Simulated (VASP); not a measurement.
Crystal: Cu3Sb.

```xyz
4
Lattice="3.7978 0.0000 0.0000 0.0000 3.7978 0.0000 0.0000 0.0000 3.7978" Properties=species:S:1:pos:R:3 pbc="T T T"
Sb    0.0000    0.0000    0.0000
Cu    0.0000    1.8989    1.8989
Cu    1.8989    0.0000    1.8989
Cu    1.8989    1.8989    0.0000
```

Base run:

| Property | Result |
| --- | --- |
| Program | VASP 6.6.1 |
| Functional | LDA |
| Potentials or basis | VASP PAW LDA potentials, release 64 (Sb, Cu) |
| Cutoff | 600 eV |
| k mesh | 6 × 6 × 6 |
| Occupations | fermi-dirac, width 0.1 eV |
| Spin | no spin polarisation |

Its results: band gap on the k mesh zero (bands 19 and 20 overlap by 2.68 eV); pressure 0.9 GPa.

The run is repeated on the same cell with these changes: k mesh from 6 × 6 × 6 to 7 × 7 × 7. What comes out?

Band gap on the k mesh zero (bands 19 and 20 overlap by 2.48 eV); pressure 0.2 GPa.

Caveats: spin-orbit coupling is left out, which moves the levels of the heavy elements.

Time and hardware: of two timed runs behind this (LDA single point; inputs of 4 atoms), the shorter needed 34 s of wall time and the longer 46 s, on one MPI rank of Intel Xeon 8481C. Launch command: `mpirun -np 1 vasp_std > vasp.out`. The hosts were shared, so the times are rough.
